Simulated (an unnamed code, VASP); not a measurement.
**One calculation of SiC, two programs**

INCAR

```
PREC = Accurate
ENCUT = 520
EDIFF = 1E-7
ISMEAR = 0
SIGMA = 0.05
LREAL = F
LASPH = T
NELM = 80
ALGO = Normal
ISIF = 2
LWAVE = F
LCHARG = F
GGA = CA
NBANDS = 16
```

Contents of KPOINTS:

```
regular mesh
0
Gamma
  12 12 6
```

The input POSCAR:

```
SiC
1.0
    3.0838793107      0.0000000000      0.0000000000
   -1.5419396554      2.6707178252      0.0000000000
    0.0000000000      0.0000000000      4.9264971988
Si C
2 2
Direct
    0.3333333333      0.6666666667      0.0046041256
    0.6666666667      0.3333333333      0.5046041256
    0.3333333333      0.6666666667      0.3654442382
    0.6666666667      0.3333333333      0.8654442382
```

Input for the unnamed code:

```yaml
crystal:
  lattice:
    - [3.0838793107, 0.0, 0.0]
    - [-1.5419396554, 2.6707178252, 0.0]
    - [0.0, 0.0, 4.9264971988]
  atoms:
    - { symbol: Si, position: [0.3333333333, 0.6666666667, 0.0046041256] }
    - { symbol: Si, position: [0.6666666667, 0.3333333333, 0.5046041256] }
    - { symbol: C, position: [0.3333333333, 0.6666666667, 0.3654442382] }
    - { symbol: C, position: [0.6666666667, 0.3333333333, 0.8654442382] }
basis:
  ecutwfc: 520.0
kpoints:
  mp_grid: { grid: [12, 12, 6] }
hamiltonian:
  xc: lda
  pseudopotentials: { kind: paw, paw: { folder: soft_1 } }
scf:
  occupations: { method: gaussian, width: 0.05 }
output:
  forces: true
  stress: true
  eigenvalues: true
```

Alike in both runs: task single point; functional LDA; k mesh 12 × 12 × 6; occupations gaussian, width 0.05 eV; no spin polarisation.

|  | VASP | unnamed code |
| --- | --- | --- |
| version | VASP 6.6.1 | unnamed code |
| potentials or method | VASP PAW LDA potentials, release 64 (Si, C), cutoff 520 eV | scalar-relativistic, plane waves, PAW |
| valence electrons in the cell | 16 | 16 |

VASP gave:

- gap on the k mesh at the Fermi level (eV): 1.74
- least direct gap on the mesh (eV): 3.51
- pressure (GPa): 2.2
- traceless stress, the component that is largest in VASP (GPa): 19.52
- rms of the force components (eV/Å): 1.205

Question: Which values does the unnamed code return?

Answer: gap on the k mesh at the Fermi level (eV): 1.75; least direct gap on the mesh (eV): 3.52; pressure (GPa): 1.8; traceless stress, the component that is largest in VASP (GPa): 19.44; rms of the force components (eV/Å): 1.205.

LDA's correlation is that of Perdew and Zunger in VASP and of Perdew and Wang (1992) in the unnamed code. Atom by atom the forces differ by 0.000 eV/Å (rms over components).

Cost of the runs:

- unnamed code: 9.9 s of wall time on 1 thread of an Arm Neoverse N1, started by `dft run input.yaml --threads 1 --pin off --max-ram 2048MiB --backend cpu --events-out ev --progress --plain --runs-dir out`.

Each run was timed once on a host shared with other jobs, which can slow it. A run may also have computed things that aren't shown. The unnamed code was a development build. These times show the scale of the cost.
